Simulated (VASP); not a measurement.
Runs of VASP 6.6.1 on SnTe. The structure is that of space group Fm-3m (No. 225), or close to it. The cells are those of the table. 

```tsv
task	cell	k mesh	smearing	gap on the mesh (eV)	pressure (GPa)	relaxed volume (Å³/atom)
relaxation of cell and atoms	relaxed from a = 4.410 Å, angles 60.0°, 2 atoms	8 × 8 × 8	gaussian 0.01 eV	0.21	0.0	30.36
single point	a = 4.410 Å, angles 60.0°, 2 atoms	8 × 8 × 8	gaussian 0.01 eV	0.21	0.0	-
single point	a = 4.505 Å, angles 60.0°, 2 atoms	6 × 6 × 6	gaussian 0.1 eV	0.03	-2.8	-
relaxation of cell and atoms	relaxed from a = 4.505 Å, angles 60.0°, 2 atoms	10 × 10 × 10	gaussian 0.1 eV	0.21	0.0	(a)
```

Alike in all rows: level LDA; potentials or basis VASP PAW LDA potentials, release 64 (Sn_d, Te); no spin polarisation; cutoff (eV) 500.

Task: Estimate the missing entries.

Result: (a) 30.35.

Caveats: semilocal functionals underestimate gaps, and a narrow one can read as zero; spin-orbit coupling is left out, which moves the levels of the heavy elements.

A k mesh can miss the band edges, and the runs leave out spin-orbit coupling on Sn, Te.

Wall times with 2 atoms in the input: LDA single point (2 runs), 20 to 26 s each on one MPI rank of Intel Xeon (Emerald Rapids); LDA cell relaxation (2 runs), 36 s to 2 min each on one MPI rank of Intel Xeon 8481C. Launch command: `mpirun -np 1 vasp_std > vasp.out`. This isn't a like-for-like benchmark. The hosts were shared with other jobs.
